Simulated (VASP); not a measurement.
# SrTiO3 (P1) in VASP: relaxation of the atoms with PBE+U

Aim: the relaxation of the atoms of SrTiO3 with PBE+U.

All numbers are computed with VASP 6.6.1; they aren't measurements. Logs are shortened: lines on timing, memory, paths and dates and some standing lists are left out, and cuts for length are marked.

## Step 1: The cell of the first run

The typed cell holds 5 atoms: a = 3.947 Å, b = 3.947 Å, c = 3.947 Å, α = 90.00°, β = 90.00°, γ = 90.00°.

## Step 2: Relaxation of the atoms, PBE+U

INCAR

```
SYSTEM = SrTiO3
PREC = Accurate
ENCUT = 520
EDIFF = 1E-7
ISMEAR = 0
SIGMA = 0.05
LREAL = .False.
LASPH = .True.
NELM = 150
ALGO = Normal
ISIF = 2
LWAVE = .False.
LCHARG = .False.
LMAXMIX = 4
LDAU = .True.
LDAUTYPE = 2
LDAUL = -1 2 -1
LDAUU = 0 4 0
LDAUJ = 0 0 0
LDAUPRINT = 1
GGA = PE
IBRION = 2
NSW = 100
EDIFFG = -0.01
KPAR = 4
```

KPOINTS

```
regular mesh
0
Gamma
  6 6 6
  0 0 0
```

POSCAR

```
SrTiO3
1.0
    3.9471047620      0.0000000000      0.0000000000
    0.0000000000      3.9471047620      0.0000000000
    0.0000000000      0.0000000000      3.9471047620
Sr Ti O
1 1 3
Direct
   -0.0101140640     -0.0181158283     -0.0180181791
    0.5632721257      0.4997125846      0.5194609738
   -0.0139374521      0.6081247119      0.5685929998
    0.5243685523     -0.0691663790      0.4162036995
    0.4364108382      0.4794449108      0.0137605059
```

Potentials or basis: VASP PAW PBE potentials, release 64 (Sr_sv, Ti_sv, O).

The run is started by

```
$ cat potpaw_PBE.64/Sr_sv/POTCAR potpaw_PBE.64/Ti_sv/POTCAR potpaw_PBE.64/O/POTCAR > POTCAR
$ mpirun -np 4 vasp_std > vasp.out
```

OUTCAR:

```text
SYSTEM = SrTiO3
   PREC = Accurate
   ENCUT = 520
   EDIFF = 1E-7
   ISMEAR = 0
   LREAL = .False.
   LASPH = .True.
   NELM = 150
   ISIF = 2
   GGA = PE
   IBRION = 2
   NSW = 100
   EDIFFG = -0.01

 ion  position               nearest neighbor table
   1  0.990  0.982  0.982-   3 2.20   4 2.52   5 2.64   5 2.66   4 2.73   3 2.75   4 2.90   5 2.94
                             5 2.95   3 2.96   4 3.08   2 3.13   2 3.22   2 3.31   3 3.39   2 3.39
   2  0.563  0.500  0.519-   3 1.73   4 1.76   5 2.02   5 2.06   4 2.29   3 2.33   1 3.13   1 3.22
                             1 3.31   1 3.39   1 3.48   1 3.55   1 3.64   1 3.71
   3  0.986  0.608  0.569-   2 1.73   1 2.20   2 2.33   1 2.75   1 2.96   1 3.39
   4  0.524  0.931  0.416-   2 1.76   2 2.29   1 2.52   1 2.73   1 2.90   1 3.08
   5  0.436  0.479  0.014-   2 2.02   2 2.06   1 2.64   1 2.66   1 2.94   1 2.95

  LATTYP: Found a simple cubic cell.
 ALAT       =     3.9471047620

  Lattice vectors:

 A1 = (   3.9471047620,   0.0000000000,   0.0000000000)
 A2 = (   0.0000000000,   3.9471047620,   0.0000000000)
 A3 = (   0.0000000000,   0.0000000000,   3.9471047620)

Analysis of symmetry for initial positions (statically):
=====================================================================
 Subroutine PRICEL returns:
 Original cell was already a primitive cell.

 Routine SETGRP: Setting up the symmetry group for a
 simple cubic supercell.

 Subroutine GETGRP returns: Found  1 space group operations
 (whereof  1 operations were pure point group operations)
 out of a pool of 48 trial point group operations.

The static configuration has the point symmetry C_1 .

Analysis of symmetry for dynamics (positions and initial velocities):
=====================================================================
 Subroutine PRICEL returns:
 Original cell was already a primitive cell.

 Routine SETGRP: Setting up the symmetry group for a
 simple cubic supercell.

 Subroutine GETGRP returns: Found  1 space group operations
 (whereof  1 operations were pure point group operations)
 out of a pool of 48 trial point group operations.

The dynamic configuration has the point symmetry C_1 .

 Subroutine INISYM returns: Found  1 space group operations
 (whereof  1 operations are pure point group operations),
 and found     1 'primitive' translations

----------------------------------------------------------------------------------------

                                     Primitive cell

  volume of cell :      61.4945

  direct lattice vectors                    reciprocal lattice vectors
     3.947104762  0.000000000  0.000000000     0.253350256  0.000000000  0.000000000
     0.000000000  3.947104762  0.000000000     0.000000000  0.253350256  0.000000000
     0.000000000  0.000000000  3.947104762     0.000000000  0.000000000  0.253350256

  length of vectors
     3.947104762  3.947104762  3.947104762     0.253350256  0.253350256  0.253350256

  position of ions in fractional coordinates (direct lattice)
     0.989885936  0.981884172  0.981981821
     0.563272126  0.499712585  0.519460974
     0.986062548  0.608124712  0.568593000
     0.524368552  0.930833621  0.416203700
     0.436410838  0.479444911  0.013760506

  ion indices of the primitive-cell ions
   primitive index   ion index
                 1           1
                 2           2
                 3           3
                 4           4
                 5           5

----------------------------------------------------------------------------------------

 KPOINTS: regular mesh

Automatic generation of k-mesh.
 Grid dimensions read from file:
 generate k-points for:    6    6    6

 Generating k-lattice:

  Cartesian coordinates                     Fractional coordinates (reciprocal lattice)
     0.042225043  0.000000000  0.000000000     0.166666667  0.000000000  0.000000000
     0.000000000  0.042225043  0.000000000     0.000000000  0.166666667  0.000000000
     0.000000000  0.000000000  0.042225043     0.000000000  0.000000000  0.166666667

  Length of vectors
     0.042225043  0.042225043  0.042225043

  Shift w.r.t. Gamma in fractional coordinates (k-lattice)
     0.000000000  0.000000000  0.000000000

 Subroutine IBZKPT returns following result:
 ===========================================

 Found    112 irreducible k-points:

 Following reciprocal coordinates:
            Coordinates               Weight
  0.000000  0.000000  0.000000      1.000000
  0.166667  0.000000  0.000000      2.000000
  0.000000  0.166667  0.000000      2.000000
  0.000000  0.000000  0.166667      2.000000
  0.333333  0.000000  0.000000      2.000000
  0.000000  0.333333  0.000000      2.000000
[... 16 lines left out ...]
  0.000000 -0.333333  0.166667      2.000000
 -0.166667  0.000000  0.333333      2.000000
 [... further k-points ...]
   k-points           NKPTS =    112   k-points in BZ     NKDIM =    112   number of bands    NBANDS=     24
   number of dos      NEDOS =    301   number of ions     NIONS =      5
   total plane-waves  NPLWV =  27000
   dimension x,y,z NGX =    30 NGY =   30 NGZ =   30
   dimension x,y,z NGXF=    60 NGYF=   60 NGZF=   60
   ions per type =               1   1   3
   NGX,Y,Z   is equivalent  to a cutoff of  12.64, 12.64, 12.64 a.u.
   NGXF,Y,Z  is equivalent  to a cutoff of  25.27, 25.27, 25.27 a.u.
 SYSTEM =  SrTiO3
   PREC   = accura    normal or accurate (medium, high low for compatibility)
   ISTART =      0    job   : 0-new  1-cont  2-samecut
   ICHARG =      2    charge: 1-file 2-atom 10-const
   ISPIN  =      1    spin polarized calculation?
   LNONCOLLINEAR =      F non collinear calculations
   LSORBIT =      F    spin-orbit coupling
   LASPH  =      T    aspherical Exc in radial PAW
   ENCUT  =  520.0 eV  38.22 Ry    6.18 a.u.   7.34  7.34  7.34*2*pi/ulx,y,z
   NELM   =    150;   NELMIN=  2; NELMDL= -5     # of ELM steps
   EDIFF  = 0.1E-06   stopping-criterion for ELM
   LREAL  =      F    real-space projection
   EDIFFG = -.1E-01   stopping-criterion for IOM
   NSW    =    100    number of steps for IOM
   IBRION =      2    ionic relax: 0-MD 1-quasi-New 2-CG
   NFREE  =      1    steps in history (QN), initial steepest desc. (CG)
   ISIF   =      2    stress and relaxation
   ISYM   =      2    0-nonsym 1-usesym 2-fastsym
   POTIM  = 0.5000    time-step for ionic-motion
   TEBEG  =    0.0;   TEEND  =   0.0 temperature during run
   PSTRESS=    0.0 pullay stress
   NELECT =      40.0000    total number of electrons
   NUPDOWN=      -1.0000    fix difference up-down
   EMIN   =  10.00;   EMAX   =-10.00  energy-range for DOS
   EFERMI =   0.00;   METHOD = LEGACY
   ISMEAR =     0;   SIGMA  =   0.05  broadening in eV -4-tet -1-fermi 0-gaus
   EFERMI_NEDOS =   21; number of points for ismear=-14 and -15
   IALGO  =     38    algorithm
   IMIX   =      4    mixing-type and parameters
     AMIX     =   0.40;   BMIX     =  1.00
     AMIX_MAG =   1.60;   BMIX_MAG =  1.00
  volume/ion in A,a.u.               =      12.30        83.00
  Fermi-wavevector in a.u.,A,eV,Ry     =   1.418457  2.680495 27.375198  2.012020
  Thomas-Fermi vector in A             =   2.539580
   LORBIT       =      0    0 simple, 1 ext, 2 COOP (PROOUT), +10 PAW based schemes
 LDA+U is selected, type is set to LDAUTYPE =  2
   angular momentum for each species LDAUL =    -1    2   -1
   U (eV)           for each species LDAUU =   0.0  4.0  0.0
   J (eV)           for each species LDAUJ =   0.0  0.0  0.0
   GGA     = PE    functional components
   LHFCALC =     F    Hartree Fock is set to
   AEXX    =    0.0000 exact exchange contribution
   IVDW    =     0    specifies the selected vdW correction
   LEPSILON=     F    determine dielectric tensor
   LRPA    =     F    only Hartree local field effects (RPA)
 conjugate gradient relaxation of ions
 non-spin polarized calculation
 Gauss-broadening in eV      SIGMA  =   0.05
  energy-cutoff  :      520.00
  volume of cell :       61.49
 maximum number of plane-waves:      1675
 NGX is ok and might be reduce to    30

--------------------------------------- Ionic step        1  -------------------------------------------

 number of electron      39.9999995 magnetization

 Free energy of the ion-electron system (eV)
  ---------------------------------------------------
  ext. energy  EPLUGINS =         0.00000000
  ---------------------------------------------------
  free energy    TOTEN  =       -34.96650736 eV

  energy without entropy =      -34.96650736  energy(sigma->0) =      -34.96650736

------------------------ aborting loop because EDIFF is reached ----------------------------------------

  FORCE on cell =-STRESS in cart. coord.  units (eV):
  Direction    XX          YY          ZZ          XY          YZ          ZX
  --------------------------------------------------------------------------------------
  -------------------------------------------------------------------------------------
  Total        8.2165425      7.9894172      3.6806103     -0.9970383      0.8979687      1.8658399
  in kB      214.0739040    208.1563789     95.8946670    -25.9768479     23.3956892     48.6126164
  external PRESSURE =     172.7083166 kB  Pullay stress =       0.0000000 kB
[... 98 lines left out ...]
  FREE ENERGIE OF THE ION-ELECTRON SYSTEM (eV)
  ---------------------------------------------------
  free  energy   TOTEN  =       -36.7318970082 eV

  energy  without entropy=      -36.7318970082  energy(sigma->0) =      -36.73189701

[... ionic steps 4 to 17 ...]

--------------------------------------- Ionic step       18  -------------------------------------------

 number of electron      39.9999986 magnetization

------------------------ aborting loop because EDIFF is reached ----------------------------------------
[... 67 lines left out ...]
  FREE ENERGIE OF THE ION-ELECTRON SYSTEM (eV)
  ---------------------------------------------------
  free  energy   TOTEN  =       -37.4041896426 eV

  energy  without entropy=      -37.4041896426  energy(sigma->0) =      -37.40418964

atom =   2  type =  2  l = 2

 onsite density matrix

spin component  1

  0.1022 -0.0000  0.0000  0.0000  0.0000
 -0.0000  0.1022  0.0000 -0.0000  0.0000
  0.0000  0.0000  0.2476  0.0000  0.0000
  0.0000 -0.0000  0.0000  0.1022 -0.0000
  0.0000  0.0000  0.0000 -0.0000  0.2476

spin component  2

  0.1022 -0.0000  0.0000  0.0000  0.0000
 -0.0000  0.1022  0.0000 -0.0000  0.0000
  0.0000  0.0000  0.2476  0.0000  0.0000
  0.0000 -0.0000  0.0000  0.1022 -0.0000
  0.0000  0.0000  0.0000 -0.0000  0.2476

 occupancies and eigenvectors

  o =  0.1022  v =  0.3721 -0.4590  0.0000 -0.8068 -0.0000  0.0000  0.0000  0.0000  0.0000  0.0000      0.0000  0.0000  0.0000  0.0000  0.0000  0.0000  0.0000  0.0000  0.0000  0.0000
  o =  0.1022  v =  0.0000  0.0000  0.0000  0.0000  0.0000  0.3721 -0.4590  0.0000 -0.8068 -0.0000      0.0000  0.0000  0.0000  0.0000  0.0000  0.0000  0.0000  0.0000  0.0000  0.0000
  o =  0.1022  v =  0.0000  0.0000  0.0000  0.0000  0.0000 -0.3343 -0.8771  0.0000  0.3448  0.0000      0.0000  0.0000  0.0000  0.0000  0.0000  0.0000  0.0000  0.0000  0.0000  0.0000
  o =  0.1022  v = -0.3343 -0.8771  0.0000  0.3448  0.0000  0.0000  0.0000  0.0000  0.0000  0.0000      0.0000  0.0000  0.0000  0.0000  0.0000  0.0000  0.0000  0.0000  0.0000  0.0000
  o =  0.1022  v =  0.0000  0.0000  0.0000  0.0000  0.0000  0.8659 -0.1414 -0.0000  0.4798  0.0000      0.0000  0.0000  0.0000  0.0000  0.0000  0.0000  0.0000  0.0000  0.0000  0.0000
  o =  0.1022  v =  0.8659 -0.1414 -0.0000  0.4798  0.0000  0.0000  0.0000  0.0000  0.0000  0.0000      0.0000  0.0000  0.0000  0.0000  0.0000  0.0000  0.0000  0.0000  0.0000  0.0000
  o =  0.2476  v =  0.0000  0.0000  0.6112  0.0000 -0.7915  0.0000  0.0000  0.0000  0.0000  0.0000      0.0000  0.0000  0.0000  0.0000  0.0000  0.0000  0.0000  0.0000  0.0000  0.0000
  o =  0.2476  v =  0.0000  0.0000  0.0000  0.0000  0.0000  0.0000  0.0000  0.6112  0.0000 -0.7915      0.0000  0.0000  0.0000  0.0000  0.0000  0.0000  0.0000  0.0000  0.0000  0.0000
  o =  0.2476  v =  0.0000  0.0000  0.0000  0.0000  0.0000 -0.0000 -0.0000 -0.7915 -0.0000 -0.6112      0.0000  0.0000  0.0000  0.0000  0.0000  0.0000  0.0000  0.0000  0.0000  0.0000
  o =  0.2476  v = -0.0000 -0.0000 -0.7915 -0.0000 -0.6112  0.0000  0.0000  0.0000  0.0000  0.0000      0.0000  0.0000  0.0000  0.0000  0.0000  0.0000  0.0000  0.0000  0.0000  0.0000

--------------------------------------- Ionic step       20  -------------------------------------------

 number of electron      39.9999986 magnetization

 Free energy of the ion-electron system (eV)
  ---------------------------------------------------
  ext. energy  EPLUGINS =         0.00000000
  ---------------------------------------------------
  free energy    TOTEN  =       -37.40419375 eV

  energy without entropy =      -37.40419375  energy(sigma->0) =      -37.40419375

 E-fermi :   4.3538     XC(G=0): -11.1100

 val. band max:        4.0410701264   @ k =   0.5000   0.5000   0.5000
 cond. band min:       6.3481891642   @ k =   0.0000   0.0000   0.0000
 fundamental gap:      2.3071190378
 Fermi energy:         4.3537620040

 k-point     1 :       0.0000    0.0000    0.0000
  band No.  band energies     occupation
      1     -53.6094      2.00000
      2     -29.7865      2.00000
      3     -29.7865      2.00000
      4     -29.7865      2.00000
      5     -28.8467      2.00000
      6     -13.3350      2.00000
[... 637 lines left out ...]
     23       7.7922      0.00000
     24       8.5894      0.00000

 [... further k-points ...]
[... 5 lines left out ...]
  --------------------------------------------------------------------------------------
  -------------------------------------------------------------------------------------
  Total        1.0433961      1.0435233      1.0435136     -0.0000082     -0.0000084      0.0000166
  in kB       27.1846544     27.1879687     27.1877178     -0.0002145     -0.0002187      0.0004320
  external PRESSURE =      27.1867803 kB  Pullay stress =       0.0000000 kB
[... 20 lines left out ...]
  FREE ENERGIE OF THE ION-ELECTRON SYSTEM (eV)
  ---------------------------------------------------
  free  energy   TOTEN  =       -37.4041937500 eV

  energy  without entropy=      -37.4041937500  energy(sigma->0) =      -37.40419375

 reached required accuracy - stopping structural energy minimisation
```

Wall time 12 min (4 MPI ranks of Intel Xeon Platinum 8259CL at 2.50GHz (Skylake/Cascade Lake), shared host); peak memory 0.31 GiB.

What came out:

```
Free energy                  : -37.4042 eV
Energy gained by relaxing    : 487.5 meV/atom
Ionic steps                  : 20
Pressure after relaxing      : 2.7 GPa
Largest force after relaxing : 0.006 eV/Å
Band gap on the k mesh       : 2.31 eV (least direct gap 2.74 eV)
```

Forces in eV/Å, atoms in the order of the input:
```
Sr   0.000  0.002 -0.003
Ti  -0.001 -0.005  0.000
O    0.004  0.002  0.004
O    0.000  0.006 -0.002
O   -0.003 -0.005  0.001
```

The path:
```csv
step,energy change (eV),largest force (eV/Å),pressure (GPa)
1,0.0000,5.6261,17.27
2,-1.7647,2.2748,3.71
3,-1.7654,2.3048,4.94
4,-1.7709,2.2777,4.25
5,-2.1430,1.0609,3.85
6,-2.2603,1.2123,3.77
7,-2.3729,0.4664,2.92
8,-2.3907,0.6308,3.12
9,-2.4239,0.2704,2.87
10,-2.4307,0.3032,2.78
11,-2.4359,0.0786,2.77
12,-2.4360,0.0712,2.76
13,-2.4368,0.0419,2.74
14,-2.4370,0.0610,2.74
15,-2.4374,0.0278,2.73
16,-2.4374,0.0369,2.73
17,-2.4376,0.0177,2.72
18,-2.4376,0.0233,2.72
19,-2.4377,0.0145,2.72
20,-2.4377,0.0062,2.72
```

Final structure:
```cif
data_structure
_symmetry_space_group_name_H-M 'P 1'
_symmetry_Int_Tables_number 1
_cell_length_a 3.9471
_cell_length_b 3.9471
_cell_length_c 3.9471
_cell_angle_alpha 90.000
_cell_angle_beta 90.000
_cell_angle_gamma 90.000
_cell_volume 61.49
loop_
_atom_site_label
_atom_site_type_symbol
_atom_site_fract_x
_atom_site_fract_y
_atom_site_fract_z
_atom_site_occupancy
Sr1 Sr 0.00002 0.99997 0.00027 1
Ti1 Ti 0.50002 0.50013 0.50007 1
O1 O 0.99994 0.49971 0.49963 1
O2 O 0.49987 0.99992 0.50011 1
O3 O 0.50014 0.50027 0.99993 1
```

Levels at points of the mesh, in eV from the valence-band top:
```tsv
k point	band 18	band 19	band 20	band 21	band 22	band 23
(0.00, 0.00, 0.00)	-0.43	-0.43	-0.43	2.31	2.31	2.31
(0.50, 0.00, 0.00)	-1.91	-0.80	-0.80	2.49	4.08	4.08
(0.00, 0.50, 0.00)	-1.91	-0.80	-0.80	2.49	4.08	4.08
(0.00, 0.00, 0.50)	-1.91	-0.80	-0.80	2.49	4.08	4.08
(0.50, 0.50, 0.00)	-1.56	-1.56	-0.09	4.10	4.10	4.56
(0.00, 0.50, 0.50)	-1.56	-1.56	-0.09	4.10	4.10	4.56
(0.50, 0.00, 0.50)	-1.56	-1.56	-0.09	4.10	4.10	4.56
(0.50, 0.50, 0.50)	0.00	0.00	0.00	4.75	4.75	4.75
```

Eigenvalues of the final occupation matrices:
| site | spin | trace | eigenvalues |
| --- | --- | --- | --- |
| site 2 d | 1 | 0.80 | 0.10 0.10 0.10 0.25 0.25 |
| site 2 d | 2 | 0.80 | 0.10 0.10 0.10 0.25 0.25 |

A k mesh can miss the band edges.
